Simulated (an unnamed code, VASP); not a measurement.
**MgS: VASP beside the unnamed code**

```
Mg S
1.0
     3.82522    0.00000    0.00000
    -1.91261    3.31274    0.00000
     0.00000    0.00000    6.12828
Mg S
2 2
Direct
  0.66667 0.33333 0.49678
  0.33333 0.66667 0.99678
  0.33333 0.66667 0.37822
  0.66667 0.33333 0.87822
```

Change from the starting cell: hydrostatic strain -5.0%.

Alike in both runs: task single point; functional HSE06; k mesh 6 × 6 × 4; no spin polarisation.

```csv
,VASP,unnamed code
version,VASP 6.6.1,unnamed code
potentials or method,"VASP PAW PBE potentials, release 64 (Mg, S)","plane waves, PAW"
plane-wave cutoff (eV),520,420
occupations,"gaussian, width 0.01 eV",fixed
valence electrons in the cell,16,32
```

The unnamed code gave:

```
gap on the k mesh at the Fermi level (eV)                     : 5.39
pressure (GPa)                                                : 12.7
traceless stress, the component that is largest in VASP (GPa) : -0.60
```

Task: What did VASP give for the same quantities?

Result: gap on the k mesh at the Fermi level (eV): 5.38; pressure (GPa): 12.5; traceless stress, the component that is largest in VASP (GPa): -0.59.

VASP's potentials hold 16 valence electrons a cell and the unnamed code's 32, so a difference there can come from the potentials and not from the codes. The unnamed code's warnings: stress exchange threshold loose, stress scf threshold loose.

How long it took:

|  | VASP | unnamed code |
| --- | --- | --- |
| wall time | not given | 21 s |
| run on | 1 core | 4 threads |
| processor | Intel Xeon Platinum 8259CL (Skylake/Cascade Lake) | Intel Xeon 6975P-C (Granite Rapids) |
| launch command | `mpirun -np 1 vasp_std > vasp.out` | `dft run input.yaml --threads 4 --pin off --max-ram 4608MiB --backend cpu --events-out ev --progress --plain --runs-dir out` |

Each time is that of a single run on a shared host, so it is rough. A time includes anything else that the run computed. The unnamed code was a development build.
